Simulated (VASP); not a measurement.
Write the native input for VASP 6.6.1 that does the following.

```
Task                   : single point
Functional             : PBE
Potentials or basis    : VASP PAW PBE potentials, release 64 (K_sv)
Cutoff                 : 520 eV
k mesh                 : 9 × 9 × 1
Occupations            : gaussian, width 0.1 eV
Spin                   : no spin polarisation
Dipole correction      : no
Further INCAR settings : ALGO = Fast; EDIFF = 1e-07; NBANDS = 50
```

The structure of K lies in POSCAR:

```
K
1.0
    4.5306545956      0.0044553092      0.0000000000
   -2.2612679279      4.1110316793      0.0000000000
    0.0000000000      0.0000000000     35.0444143811
K
9
Direct
    0.0000000000      0.0000000000      0.0000000000
    0.0106692221      0.0241285070      0.7778927224
    0.3226641112      0.6425381597      0.8887739443
    0.6666666667      0.3333333333      0.3333333333
    0.6773358888      0.3574618403      0.1112260557
   -0.0106692221     -0.0241285070      0.2221072776
    0.3333333333      0.6666666667      0.6666666667
    0.3440025554      0.6907951736      0.4445593890
    0.6559974446      0.3092048264      0.5554406110
```

This cell differs from its parent crystal: uniaxial strain along a: -4.0 %, then relaxed in part.

The input as run:

INCAR

```
SYSTEM = K
ALGO     = Fast           ! electronic algorithm
EDIFF    = 1E-7           ! SCF threshold, eV
ENCUT    = 520            ! plane-wave cutoff, eV
GGA      = PE             ! functional
ISIF     = 2              ! what is computed and relaxed
ISMEAR   = 0              ! smearing method
LASPH    = .TRUE.         ! aspherical terms in the spheres
LCHARG   = .FALSE.        ! write CHGCAR
LREAL    = .FALSE.        ! projectors in reciprocal space
LWAVE    = .FALSE.        ! write WAVECAR
NBANDS   = 50             ! bands
NELM     = 100            ! most SCF steps
PREC     = Accurate       ! precision mode
SIGMA    = 0.1            ! smearing width, eV
```

KPOINTS

```
k-points
0
G
  9 9 1
  0 0 0
```

Potentials or basis: VASP PAW PBE potentials, release 64 (K_sv).

Command:

```console
$ cat potpaw_PBE.64/K_sv/POTCAR > POTCAR
$ mpirun -np 1 vasp_std > vasp.out
```

It gave:

* Pressure: 0.1 GPa
* Band gap on the k mesh: zero (an odd number of electrons rules out a gap without spin polarisation)

Caveat: the cell differs from its parent crystal (uniaxial strain along a: -4.0 %, then relaxed in part).

Wall time 44 min on 1 thread of Intel(R) Xeon(R) 6975P-C (Granite Rapids) (shared host), peak memory 1.3 GiB.
